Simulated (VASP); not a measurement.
# Mg (P6_3/mmc) in VASP: a series of runs

The runs below take Mg through electric field gradients, with PBEsol, LDA, HSE06.

Program: VASP 6.6.1. These are calculated values, not measurements. Logs are shortened: lines on timing, memory, paths and dates and some standing lists are left out, and cuts for length are marked.

### Step 1. The cell of the first run

The structure is hexagonal, space group P6_3/mmc (No. 194). The conventional cell has a = 3.209 Å, b = 3.209 Å, c = 5.210 Å, α = 90.00°, β = 90.00°, γ = 120.00°. Within 4.2 Å of Mg (site symmetry -6m2) lie 12 Mg at 3.20 to 3.21 Å.

### Step 2. Electric field gradients, PBEsol

Input file INCAR:

```
SYSTEM = Mg
  PREC = Accurate
  ENCUT = 520
  EDIFF = 1E-8
  ISMEAR = -1
  SIGMA = 0.05
  LREAL = .FALSE.
  LASPH = .TRUE.
  NELM = 120
  ALGO = Normal
  ISIF = 2
  LWAVE = .FALSE.
  LCHARG = .FALSE.
  GGA = PS
  LEFG = .TRUE.
  NBANDS = 9
  GGA_COMPAT = .FALSE.
```

Input file KPOINTS:

```
Automatic mesh
0
G
  4 4 3
  0 0 0
```

Input file POSCAR:

```
Mg
1.0
    3.2093000000      0.0000000000      0.0000000000
   -1.6046500000      2.7793353284      0.0000000000
    0.0000000000      0.0000000000      5.2103000000
Mg
2
Direct
    0.3333333333      0.6666666667      0.2500000000
    0.6666666667      0.3333333333      0.7500000000
```

Potentials or basis: VASP PAW PBE potentials, release 64 (Mg).

On the command line:

```console
cat potpaw_PBE.64/Mg/POTCAR > POTCAR
mpirun -np 1 vasp_std > vasp.out
```

OUTCAR:

```text
SYSTEM = Mg
   PREC = Accurate
   ENCUT = 520
   EDIFF = 1E-8
   ISMEAR = -1
   LREAL = .FALSE.
   LASPH = .TRUE.
   NELM = 120
   ISIF = 2
   GGA = PS

 ion  position               nearest neighbor table
   1  0.333  0.667  0.250-   2 3.20   2 3.20   2 3.20   2 3.20   2 3.20   2 3.20
   2  0.667  0.333  0.750-   1 3.20   1 3.20   1 3.20   1 3.20   1 3.20   1 3.20

  LATTYP: Found a hexagonal cell.
 ALAT       =     3.2093000000
 C/A-ratio  =     1.6235004518

  Lattice vectors:

 A1 = (   3.2093000000,   0.0000000000,   0.0000000000)
 A2 = (  -1.6046500000,   2.7793353284,   0.0000000000)
 A3 = (   0.0000000000,   0.0000000000,   5.2103000000)

Analysis of symmetry for initial positions (statically):
=====================================================================
 Subroutine PRICEL returns:
 Original cell was already a primitive cell.

 Routine SETGRP: Setting up the symmetry group for a
 hexagonal supercell.

 Subroutine GETGRP returns: Found 24 space group operations
 (whereof 12 operations were pure point group operations)
 out of a pool of 24 trial point group operations.

The static configuration has the point symmetry D_3d.
 The point group associated with its full space group is D_6h.

Analysis of symmetry for dynamics (positions and initial velocities):
=====================================================================
 Subroutine PRICEL returns:
 Original cell was already a primitive cell.

 Routine SETGRP: Setting up the symmetry group for a
 hexagonal supercell.

 Subroutine GETGRP returns: Found 24 space group operations
 (whereof 12 operations were pure point group operations)
 out of a pool of 24 trial point group operations.

The dynamic configuration has the point symmetry D_3d.
 The point group associated with its full space group is D_6h.

 Subroutine INISYM returns: Found 24 space group operations
 (whereof 12 operations are pure point group operations),
 and found     1 'primitive' translations

----------------------------------------------------------------------------------------

                                     Primitive cell

  volume of cell :      46.4744

  direct lattice vectors                    reciprocal lattice vectors
     3.209300000  0.000000000  0.000000000     0.311594429  0.179899127  0.000000000
    -1.604650000  2.779335328  0.000000000     0.000000000  0.359798255  0.000000000
     0.000000000  0.000000000  5.210300000     0.000000000  0.000000000  0.191927528

  length of vectors
     3.209300000  3.209300000  5.210300000     0.359798255  0.359798255  0.191927528

  position of ions in fractional coordinates (direct lattice)
     0.333333333  0.666666667  0.250000000
     0.666666667  0.333333333  0.750000000

  ion indices of the primitive-cell ions
   primitive index   ion index
                 1           1
                 2           2

----------------------------------------------------------------------------------------

 KPOINTS: Automatic mesh

Automatic generation of k-mesh.
 Grid dimensions read from file:
 generate k-points for:    4    4    3

 Generating k-lattice:

  Cartesian coordinates                     Fractional coordinates (reciprocal lattice)
     0.077898607  0.044974782  0.000000000     0.250000000 -0.000000000  0.000000000
     0.000000000  0.089949564  0.000000000     0.000000000  0.250000000  0.000000000
     0.000000000  0.000000000  0.063975843     0.000000000  0.000000000  0.333333333

  Length of vectors
     0.089949564  0.089949564  0.063975843

  Shift w.r.t. Gamma in fractional coordinates (k-lattice)
     0.000000000  0.000000000  0.000000000

 Subroutine IBZKPT returns following result:
 ===========================================

 Found      8 irreducible k-points:

 Following reciprocal coordinates:
            Coordinates               Weight
  0.000000  0.000000  0.000000      1.000000
  0.250000  0.000000  0.000000      6.000000
  0.500000  0.000000  0.000000      3.000000
  0.250000  0.250000  0.000000      6.000000
  0.000000  0.000000  0.333333      2.000000
  0.250000  0.000000  0.333333     12.000000
  0.500000  0.000000  0.333333      6.000000
  0.250000  0.250000  0.333333     12.000000
   k-points           NKPTS =      8   k-points in BZ     NKDIM =      8   number of bands    NBANDS=      9
   number of dos      NEDOS =    301   number of ions     NIONS =      2
   total plane-waves  NPLWV =  23040
   dimension x,y,z NGX =    24 NGY =   24 NGZ =   40
   dimension x,y,z NGXF=    48 NGYF=   48 NGZF=   80
   ions per type =               2
   NGX,Y,Z   is equivalent  to a cutoff of  12.43, 12.43, 12.76 a.u.
   NGXF,Y,Z  is equivalent  to a cutoff of  24.86, 24.86, 25.53 a.u.
 SYSTEM =  Mg
   PREC   = accura    normal or accurate (medium, high low for compatibility)
   ISTART =      0    job   : 0-new  1-cont  2-samecut
   ICHARG =      2    charge: 1-file 2-atom 10-const
   ISPIN  =      1    spin polarized calculation?
   LNONCOLLINEAR =      F non collinear calculations
   LSORBIT =      F    spin-orbit coupling
   LASPH  =      T    aspherical Exc in radial PAW
   ENCUT  =  520.0 eV  38.22 Ry    6.18 a.u.   5.97  5.97  9.69*2*pi/ulx,y,z
   NELM   =    120;   NELMIN=  2; NELMDL= -5     # of ELM steps
   EDIFF  = 0.1E-07   stopping-criterion for ELM
   LREAL  =      F    real-space projection
   EDIFFG = 0.1E-06   stopping-criterion for IOM
   NSW    =      0    number of steps for IOM
   IBRION =     -1    ionic relax: 0-MD 1-quasi-New 2-CG
   NFREE  =      0    steps in history (QN), initial steepest desc. (CG)
   ISIF   =      2    stress and relaxation
   ISYM   =      2    0-nonsym 1-usesym 2-fastsym
   POTIM  = 0.5000    time-step for ionic-motion
   TEBEG  =    0.0;   TEEND  =   0.0 temperature during run
   PSTRESS=    0.0 pullay stress
   NELECT =       4.0000    total number of electrons
   NUPDOWN=      -1.0000    fix difference up-down
   EMIN   =  10.00;   EMAX   =-10.00  energy-range for DOS
   EFERMI =   0.00;   METHOD = LEGACY
   ISMEAR =    -1;   SIGMA  =   0.05  broadening in eV -4-tet -1-fermi 0-gaus
   EFERMI_NEDOS =   21; number of points for ismear=-14 and -15
   IALGO  =     38    algorithm
   IMIX   =      4    mixing-type and parameters
     AMIX     =   0.40;   BMIX     =  1.00
     AMIX_MAG =   1.60;   BMIX_MAG =  1.00
  volume/ion in A,a.u.               =      23.24       156.81
  Fermi-wavevector in a.u.,A,eV,Ry     =   0.722809  1.365911  7.108401  0.522453
  Thomas-Fermi vector in A             =   1.812866
   LORBIT       =      0    0 simple, 1 ext, 2 COOP (PROOUT), +10 PAW based schemes
   GGA     = PS    functional components
   LHFCALC =     F    Hartree Fock is set to
   AEXX    =    0.0000 exact exchange contribution
   IVDW    =     0    specifies the selected vdW correction
   LEPSILON=     F    determine dielectric tensor
   LRPA    =     F    only Hartree local field effects (RPA)
 non-spin polarized calculation
  energy-cutoff  :      520.00
  volume of cell :       46.47
 maximum number of plane-waves:      1264
 NGX is ok and might be reduce to    24

 number of electron       4.0000000 magnetization

 Free energy of the ion-electron system (eV)
  ---------------------------------------------------
  ext. energy  EPLUGINS =         0.00000000
  ---------------------------------------------------
  free energy    TOTEN  =        -3.55193869 eV

  energy without entropy =       -3.54586920  energy(sigma->0) =       -3.54890394

 E-fermi :   2.5208     XC(G=0):  -8.4954

 val. band max:        2.4417452241   @ k =   0.2500   0.0000   0.0000
 cond. band min:       2.8173915477   @ k =   0.5000   0.0000   0.3333
 fundamental gap:      0.3756463236
 Fermi energy:         2.5208075628

 k-point     1 :       0.0000    0.0000    0.0000
  band No.  band energies     occupation
      1      -4.3476      2.00000
      2       0.8626      2.00000
      3       1.2923      2.00000
      4      13.3859      0.00000
      5      13.3859      0.00000
      6      13.4773      0.00000
      7      13.4773      0.00000
      8      14.2782      0.00000
      9      15.8516      0.00000

 k-point     2 :       0.2500    0.0000    0.0000
  band No.  band energies     occupation
      1      -3.1344      2.00000
      2       1.9796      1.99996
      3       2.4417      1.65876
      4       6.3000      0.00000
      5      10.3582      0.00000
      6      10.4961      0.00000
      7      10.9789      0.00000
      8      12.6078      0.00000
      9      14.8360      0.00000

 k-point     3 :       0.5000    0.0000    0.0000
  band No.  band energies     occupation
      1       0.4071      2.00000
      2       0.4109      2.00000
      3       5.1676      0.00000
      4       5.5396      0.00000
      5       5.7734      0.00000
      6       6.1932      0.00000
      7       9.3374      0.00000
      8      10.7187      0.00000
      9      13.6757      0.00000

 k-point     4 :       0.2500    0.2500    0.0000
  band No.  band energies     occupation
      1      -0.7541      2.00000
      2       3.5252      0.00000
      3       3.8218      0.00000
      4       4.2164      0.00000
      5       5.3986      0.00000
      6       8.4638      0.00000
      7       9.0716      0.00000
      8       9.3329      0.00000
      9      10.2188      0.00000

 k-point     5 :       0.0000    0.0000    0.3333
  band No.  band energies     occupation
      1      -3.7317      2.00000
      2      -1.9076      2.00000
      3       5.1327      0.00000
      4      10.1221      0.00000
      5      13.8448      0.00000
      6      13.8448      0.00000
      7      13.8733      0.00000
      8      13.8733      0.00000
      9      15.6849      0.00000

 k-point     6 :       0.2500    0.0000    0.3333
  band No.  band energies     occupation
      1      -2.5262      2.00000
      2      -0.7259      2.00000
      3       6.0062      0.00000
      4       7.0132      0.00000
      5       8.4081      0.00000
      6      10.8767      0.00000
      7      10.9431      0.00000
      8      12.4391      0.00000
      9      12.5085      0.00000

 k-point     7 :       0.5000    0.0000    0.3333
  band No.  band energies     occupation
      1       0.9607      2.00000
      2       0.9801      2.00000
      3       2.8174      0.00529
      4       2.8520      0.00265
      5       9.1749      0.00000
      6       9.4854      0.00000
      7       9.8546      0.00000
      8      11.4111      0.00000
      9      11.5609      0.00000

 k-point     8 :       0.2500    0.2500    0.3333
  band No.  band energies     occupation
      1      -0.1634      2.00000
      2       1.5639      2.00000
      3       4.3520      0.00000
      4       4.5262      0.00000
      5       6.1789      0.00000
      6       6.4156      0.00000
      7       8.9249      0.00000
      8      13.0862      0.00000
      9      13.0995      0.00000

------------------------ aborting loop because EDIFF is reached ----------------------------------------

  FORCE on cell =-STRESS in cart. coord.  units (eV):
  Direction    XX          YY          ZZ          XY          YZ          ZX
  --------------------------------------------------------------------------------------
  -------------------------------------------------------------------------------------
  Total       -1.2671787     -1.2671787      1.5052417      0.0000000      0.0000000      0.0000000
  in kB      -43.6852132    -43.6852132     51.8922880      0.0000000      0.0000000      0.0000000
  external PRESSURE =     -11.8260461 kB  Pullay stress =       0.0000000 kB

 VOLUME and BASIS-vectors are now :
 -----------------------------------------------------------------------------
  energy-cutoff  :      520.00
  volume of cell :       46.47
      direct lattice vectors                 reciprocal lattice vectors
     3.209300000  0.000000000  0.000000000     0.311594429  0.179899127  0.000000000
    -1.604650000  2.779335328  0.000000000     0.000000000  0.359798255  0.000000000
     0.000000000  0.000000000  5.210300000     0.000000000  0.000000000  0.191927528

 POSITION                                       TOTAL-FORCE (eV/Angst)
 -----------------------------------------------------------------------------------
     -0.00000      1.85289      1.30258        -0.000000      0.000000      0.000000
      1.60465      0.92645      3.90773         0.000000      0.000000      0.000000
 -----------------------------------------------------------------------------------
    total drift:                                0.000000     -0.000000      0.000000

  FREE ENERGIE OF THE ION-ELECTRON SYSTEM (eV)
  ---------------------------------------------------
  free  energy   TOTEN  =        -3.5519386908 eV

  energy  without entropy=       -3.5458691958  energy(sigma->0) =       -3.54890394

 Electric field gradients (V/A^2)
---------------------------------------------------------------------
 ion       V_xx      V_yy      V_zz      V_xy      V_xz      V_yz
---------------------------------------------------------------------
   1       2.705     2.705    -5.410    -0.000    -0.000     0.000
   2       2.705     2.705    -5.410    -0.000     0.000    -0.000
---------------------------------------------------------------------

 Electric field gradients after diagonalization (V/A^2)
 (convention: |V_zz| > |V_xx| > |V_yy|)
----------------------------------------------------------------------
 ion       V_xx      V_yy      V_zz     asymmetry (V_yy - V_xx)/ V_zz
----------------------------------------------------------------------
   1       2.705     2.705    -5.410       0.000
   2       2.705     2.705    -5.410       0.000
----------------------------------------------------------------------

           NMR quadrupolar parameters

 Cq : quadrupolar parameter    Cq=e*Q*V_zz/h
 eta: asymmetry parameters     (V_yy - V_xx)/ V_zz
 Q  : nuclear electric quadrupole moment in mb (millibarn)
----------------------------------------------------------------------
 ion       Cq(MHz)       eta       Q (mb)
----------------------------------------------------------------------
   1      -0.013       0.000       1.000
   2      -0.013       0.000       1.000
----------------------------------------------------------------------
```

It took 6.9 s on 1 thread of Intel Xeon 8481C, shared host; peak memory 0.15 GiB.

What came out:

```yaml
Free_energy: -3.5519 eV
Pressure: -1.2 GPa
Band_gap_on_the_k_mesh: zero (bands 2 and 3 overlap by 2.23 eV)
Largest_electric_field_gradient_by_atom: Mg -5.4 V/Å²
```

Stress tensor (GPa, compression positive):
```
-4.37  0.00  0.00
 0.00 -4.37  0.00
 0.00  0.00  5.19
```

Electric field gradients, principal values (V/Å²):
```tsv
atom	least	middle	greatest (by size)
1 Mg	2.705	2.705	-5.410
2 Mg	2.705	2.705	-5.410
```

Caveat: the k points lie up to 0.57 Å⁻¹ apart, too coarse for converged energies and pressures of a metal; without QUAD_EFG the Cq values of the log hold for a quadrupole moment of 1 mb, not for the nuclei; the PAW data sets were made with another functional, which shifts forces and pressure a little.

(Continued in part 2 of 2.)

The gap in the log of VASP goes by the Fermi energy; the results here count the filled bands.